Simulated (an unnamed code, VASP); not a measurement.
TiS2: VASP beside the unnamed code

```
Ti S
1.0
     3.30662    0.00000    0.00000
    -1.65331    2.86361    0.00000
     0.00000    0.00000   20.02397
Ti S
1 2
Direct
  0.00000 0.00000 0.50000
  0.33333 0.66667 0.57551
  0.33333 0.66667 0.42449
```

Alike in both runs: functional PBE; dispersion D3(BJ); k mesh 9 × 9 × 1; occupations gaussian, width 0.05 eV; no spin polarisation.

The unnamed code relaxed the structure, and its values are those at the end. VASP's run is a single point on that final structure, the one shown.

|  | VASP | unnamed code |
| --- | --- | --- |
| version | VASP 6.6.1 | unnamed code |
| potentials or method | VASP PAW PBE potentials, release 64 (Ti_sv, S) | scalar-relativistic, plane waves, PAW |
| plane-wave cutoff (eV) | 400 | 420 |
| valence electrons in the cell | 24 | 24 |

|  | VASP | unnamed code | unnamed code less VASP |
| --- | --- | --- | --- |
| gap on the k mesh at the Fermi level (eV) | 0.76 | 0.76 | -0.004 |
| rms of the force components (eV/Å) | 0.006 | 0.010 | +0.0041 |

Cost of the runs:

|  | VASP | unnamed code |
| --- | --- | --- |
| wall time | not given | 10 s |
| run on | 1 core | 1 thread |
| processor | Intel Xeon 8259CL | Intel Xeon Platinum 8259CL (Skylake/Cascade Lake) |
| launch command | `mpirun -np 1 vasp_std > vasp.out` | `dft run input.yaml --threads 1 --pin off --max-ram 2211MiB --backend cpu --events-out ev --progress --plain --runs-dir out` |

Each run was timed once on a host shared with other jobs, which can slow it. The unnamed code's time covers its whole relaxation, of 2 steps. The unnamed code was a development build. These times show the scale of the cost.
